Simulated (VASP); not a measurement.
The system is Sn3H2.

```
Sn H
1.0
     3.06656    1.77048    5.58160
    -3.06656    1.77048    5.58160
     0.00000   -3.54096    5.58160
Sn H
6 4
Direct
  0.05625 0.44375 0.75000
  0.75000 0.05625 0.44375
  0.44375 0.75000 0.05625
  0.94375 0.55625 0.25000
  0.25000 0.94375 0.55625
  0.55625 0.25000 0.94375
  0.85218 0.85218 0.85218
  0.64782 0.64782 0.64782
  0.14782 0.14782 0.14782
  0.35218 0.35218 0.35218
```

```yaml
Program: VASP 6.6.1
Task: relaxation of cell and atoms
Functional: PBE
Potentials_or_basis: VASP PAW PBE potentials, release 64 (Sn_d, H)
Cutoff: 600 eV
k_mesh: 3 × 3 × 3
Occupations: gaussian, width 0.1 eV
Spin: no spin polarisation
```

At the start: pressure 0.7 GPa; volume 18.18 Å³/atom.

**Question.** Where does the relaxation end?

**Answer.** Over 34 steps the energy falls by 143.7 meV/atom and the volume is 19.85 Å³/atom (+9.1 %); space group R-3c (No. 167, to 0.1 Å) before and after.

The path:
| step | energy change (eV) | largest force (eV/Å) | pressure (GPa) | volume (Å³) |
| --- | --- | --- | --- | --- |
| 1 | 0.0000 | 0.5293 | 0.71 | 181.82 |
| 2 | -0.1172 | 0.4314 | -0.12 | 183.94 |
| 3 | -0.2580 | 0.2661 | -1.52 | 188.38 |
| 4 | -0.2748 | 0.1296 | -2.90 | 197.07 |
| 5 | -0.3093 | 0.1855 | -2.44 | 192.42 |
| 6 | -0.4014 | 0.0938 | -1.21 | 187.36 |
| 7 | -0.4154 | 0.0553 | -0.45 | 184.83 |
| 8 | -0.4155 | 0.0523 | -0.38 | 184.65 |
| 9 | -0.4249 | 0.0616 | -0.16 | 183.73 |
| 10 | -0.4312 | 0.0730 | 0.09 | 182.61 |
| 11 | -0.4252 | 0.0963 | 0.69 | 180.36 |
| 12 | -0.4321 | 0.0789 | 0.21 | 182.04 |
| 13 | -0.4352 | 0.0901 | 0.08 | 182.63 |
| 14 | -0.4398 | 0.1086 | -0.18 | 183.84 |
| 15 | -0.4418 | 0.1388 | -0.64 | 186.26 |
| 16 | -0.4427 | 0.1402 | -0.64 | 186.32 |
| 17 | -0.4457 | 0.1447 | -0.61 | 186.47 |
| 18 | -0.4524 | 0.1545 | -0.57 | 186.77 |
| 19 | -0.4718 | 0.1788 | -0.44 | 187.36 |
| 20 | -0.5539 | 0.2313 | -0.34 | 188.51 |
| 21 | -0.8067 | 0.2413 | -0.35 | 190.65 |
| 22 | -1.1243 | 0.0527 | 0.10 | 194.30 |
| 23 | -1.1437 | 0.0195 | 0.26 | 195.13 |
| 24 | -1.2382 | 0.0395 | 0.70 | 196.59 |
| 25 | -1.3765 | 0.1732 | 0.53 | 198.64 |
| 26 | -1.3959 | 0.0739 | 0.63 | 197.91 |
| 27 | -1.4080 | 0.0806 | 0.58 | 198.22 |
| 28 | -1.3879 | 0.1610 | -0.11 | 201.12 |
| 29 | -1.4105 | 0.0948 | 0.40 | 198.94 |
| 30 | -1.4173 | 0.0803 | 0.23 | 199.40 |
| 31 | -1.4268 | 0.0424 | -0.20 | 200.64 |
| 32 | -1.4272 | 0.0320 | -0.33 | 200.99 |
| 33 | -1.4326 | 0.0264 | -0.19 | 199.97 |
| 34 | -1.4365 | 0.0242 | 0.00 | 198.45 |

Final structure:
```
Sn H
1.0
     3.44991    1.99181    4.81333
    -3.44991    1.99181    4.81333
     0.00000   -3.98361    4.81333
Sn H
6 4
Direct
  0.13372 0.36628 0.75000
  0.75000 0.13372 0.36628
  0.36628 0.75000 0.13372
  0.86628 0.63372 0.25000
  0.25000 0.86628 0.63372
  0.63372 0.25000 0.86628
  0.90732 0.90732 0.90732
  0.59268 0.59268 0.59268
  0.09268 0.09268 0.09268
  0.40732 0.40732 0.40732
```

Caveat: the k points lie up to 0.38 Å⁻¹ apart in the final cell, too coarse for converged energies and pressures of a metal.

The PBE cell relaxation behind this (10 atoms in its input) needed 54 min on one MPI rank of Intel Xeon Platinum 8259CL (Skylake/Cascade Lake). Command: `mpirun -np 1 vasp_std > vasp.out`. The host was shared, so the time is rough.
